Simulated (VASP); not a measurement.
Write the native input for VASP 6.6.1 that does the following.

```
Task                   : single point
Functional             : r2SCAN
Dispersion             : rVV10
Potentials or basis    : VASP PAW PBE potentials, release 64 (K_sv, Se, Y_sv)
Cutoff                 : 520 eV
k mesh                 : 6 × 6 × 6
Occupations            : fermi-dirac, width 0.03 eV
Spin                   : no spin polarisation
Dipole correction      : no
Further INCAR settings : ALGO = Normal; EDIFF = 1e-06; NBANDS = 24
```

KYSe2:

```
K Se Y
1.0
     4.29524    0.00000    0.00000
     0.00000    4.29524    0.00000
     0.00000    0.00000    5.84824
K Se Y
1 2 1
Direct
  0.00000 0.00000 0.00000
  0.00000 0.00000 0.50000
  0.50000 0.50000 0.00000
  0.50000 0.50000 0.50000
```

One way to write it, as run:

POSCAR

```
KYSe2
1.0
    4.2952354553      0.0000000000      0.0000000000
    0.0000000000      4.2952354553      0.0000000000
    0.0000000000      0.0000000000      5.8482445412
K Se Y
1 2 1
Direct
    0.0000000000      0.0000000000      0.0000000000
    0.0000000000      0.0000000000      0.5000000000
    0.5000000000      0.5000000000      0.0000000000
    0.5000000000      0.5000000000      0.5000000000
```

INCAR.step1

```
  PREC = Accurate
  ENCUT = 520
  ISMEAR = -1
  SIGMA = 0.03
  LREAL = F
  LASPH = T
  NELM = 100
  NBANDS = 24
  GGA = PE
  ALGO = Normal
  EDIFF = 1E-4
  LWAVE = T
  LCHARG = F
```

INCAR.step2

```
  PREC = Accurate
  ENCUT = 520
  EDIFF = 1E-6
  ISMEAR = -1
  SIGMA = 0.03
  LREAL = F
  LASPH = T
  NELM = 100
  ALGO = Normal
  ISIF = 2
  LWAVE = F
  LCHARG = F
  METAGGA = R2SCAN
  LMIXTAU = T
  LUSE_VDW = T
  IVDW_NL = 2
  BPARAM = 11.95
  CPARAM = 0.0093
  NBANDS = 24
  ISTART = 1
```

KPOINTS

```
Automatic mesh
0
Gamma
  6 6 6
```

Potentials or basis: VASP PAW PBE potentials, release 64 (K_sv, Se, Y_sv).

The run is started by

```bash
$ cat potpaw_PBE.64/K_sv/POTCAR potpaw_PBE.64/Se/POTCAR potpaw_PBE.64/Y_sv/POTCAR > POTCAR
$ cp INCAR.step1 INCAR
$ mpirun -np 1 vasp_std > vasp.out
$ cp INCAR.step2 INCAR
$ mpirun -np 1 vasp_std > vasp.out
```

Results of the run:

```yaml
Pressure: 0.2 GPa
Band_gap_on_the_k_mesh: 0.44 eV
```

Caveat: semilocal functionals underestimate gaps, and a narrow one can read as zero; the PAW data sets were made with another functional, which shifts forces and pressure a little.

It took 5.4 min on 1 thread of Intel(R) Xeon(R) Platinum 8375C CPU @ 2.90GHz (Ice Lake) (shared host), peak memory 0.49 GiB.
